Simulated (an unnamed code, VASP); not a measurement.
# Two plane-wave programs on MgF2

```
Mg F
1.0
     2.87776    0.00000    0.00000
     0.00000    2.87776    0.00000
     0.00000    0.00000    4.53565
Mg F
1 2
Direct
  0.00000 0.00000 0.00000
  0.50000 0.50000 0.00000
  0.50000 0.50000 0.50000
```

Alike in both runs: functional PBE; k mesh 5 × 5 × 3; occupations gaussian, width 0.15 eV; no spin polarisation.

The unnamed code relaxed the structure, and its values are those at the end. VASP's run is a single point on that final structure, the one shown.

|  | VASP | unnamed code |
| --- | --- | --- |
| version | VASP 6.6.1 | unnamed code |
| potentials or method | VASP PAW PBE potentials, release 64 (Mg_sv, F), cutoff 840 eV | scalar-relativistic, plane waves, PAW |
| valence electrons in the cell | 24 | 24 |

```tsv
	VASP	unnamed code	unnamed code less VASP
gap on the k mesh at the Fermi level (eV)	1.18	1.19	+0.009
least direct gap on the mesh (eV)	1.33	1.33	+0.008
pressure (GPa)	-0.7	-0.6	+0.05
```

The k mesh is coarse, so the values compare programs but aren't converged.

Time and hardware:

- unnamed code: 14 s of wall time on 1 thread of an Intel Xeon at 2.5 GHz (Skylake/Cascade Lake), started by `dft run input.yaml --threads 1 --pin off --max-ram 2560MiB --backend cpu --events-out ev --progress --plain --runs-dir out`.

Each run was timed once on a host shared with other jobs, which can slow it. The unnamed code's time covers its whole relaxation, of 6 steps. The unnamed code was a development build. These times show the scale of the cost.
